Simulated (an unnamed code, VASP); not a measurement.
One calculation of IrO, two programs

File POSCAR:

```
IrO
1.0
    2.9201847343      0.0000000000      0.0000000000
   -1.4600923672      2.5289541637      0.0000000000
    0.0000000000      0.0000000000      4.5262863382
Ir O
2 2
Direct
    0.0000000000      0.0000000000      0.0000000000
    0.0000000000      0.0000000000      0.5000000000
    0.3333333333      0.6666666667      0.2500000000
    0.6666666667      0.3333333333      0.7500000000
```

Contents of INCAR.step1:

```
PREC = Accurate
ENCUT = 600
ISMEAR = 0
SIGMA = 0.1
LREAL = False
LASPH = True
NELM = 80
GGA = PE
ALGO = Normal
EDIFF = 1E-4
LWAVE = True
LCHARG = False
```

File INCAR.step2:

```
PREC = Accurate
ENCUT = 600
EDIFF = 1E-6
ISMEAR = 0
SIGMA = 0.1
LREAL = False
LASPH = True
NELM = 80
ALGO = Normal
ISIF = 3
LWAVE = False
LCHARG = False
METAGGA = R2SCAN
LMIXTAU = True
IBRION = 2
NSW = 100
EDIFFG = -0.05
ISTART = 1
```

File KPOINTS:

```
regular mesh
0
Gamma
  6 6 4
```

Input for the unnamed code:

```yaml
crystal:
  lattice:
    - [2.9201847343, 0.0, 0.0]
    - [-1.4600923672, 2.5289541637, 0.0]
    - [0.0, 0.0, 4.5262863382]
  atoms:
    - { symbol: Ir, position: [0.0, 0.0, 0.0] }
    - { symbol: Ir, position: [0.0, 0.0, 0.5] }
    - { symbol: O, position: [0.3333333333, 0.6666666667, 0.25] }
    - { symbol: O, position: [0.6666666667, 0.3333333333, 0.75] }
basis:
  ecutwfc: 500
kpoints:
  mp_grid: { grid: [6, 6, 4] }
hamiltonian:
  xc: r2scan
scf:
  occupations: { method: gaussian, width: 0.1 }
output:
  forces: true
  stress: true
  eigenvalues: true
relax:
  adjacent_minimum: "off"
  f_tol: 0.05
  max_steps: 80
  cell: { stress_tol: 0.5 }
```

Alike in both runs: task relaxation of cell and atoms; functional r2SCAN; k mesh 6 × 6 × 4; occupations gaussian, width 0.1 eV; no spin polarisation.

|  | VASP | unnamed code |
| --- | --- | --- |
| version | VASP 6.6.1 | unnamed code |
| potentials or method | VASP PAW PBE potentials, release 64 (Ir, O), cutoff 600 eV | scalar-relativistic, plane waves, PAW |
| valence electrons in the cell | 30 | 46 |

```tsv
	VASP	unnamed code	unnamed code less VASP
gap on the k mesh at the Fermi level, each at its own relaxed structure (eV)	none	none	-
relaxed volume (Å³/atom)	11.75	11.68	-0.077
relaxed cell length with the largest relative difference (Å)	3.186	3.177	-0.0088
```

VASP's potentials were made for PBE, not for r2SCAN. A gap of «none» marks a metal or a gap that the smearing closes. VASP's potentials hold 30 valence electrons a cell and the unnamed code's 46, so a difference there can come from the potentials and not from the codes.

The k mesh is coarse, so the values compare programs but aren't converged. Neither program's run includes spin-orbit coupling. Noted on VASP's run: the volume moved by over 15 %.

Cost of the runs:

- unnamed code: 66 s of wall time on 1 thread of an Intel Xeon at 2.5 GHz (Skylake/Cascade Lake), started by `dft run input.yaml --threads 1 --pin off --max-ram 2560MiB --backend cpu --events-out ev --progress --plain --runs-dir out`.

Each time is that of a single run on a host shared with other jobs, which can slow it. The unnamed code's time covers its whole relaxation, of 9 steps. The unnamed code was a development build. These times show the scale of the cost.
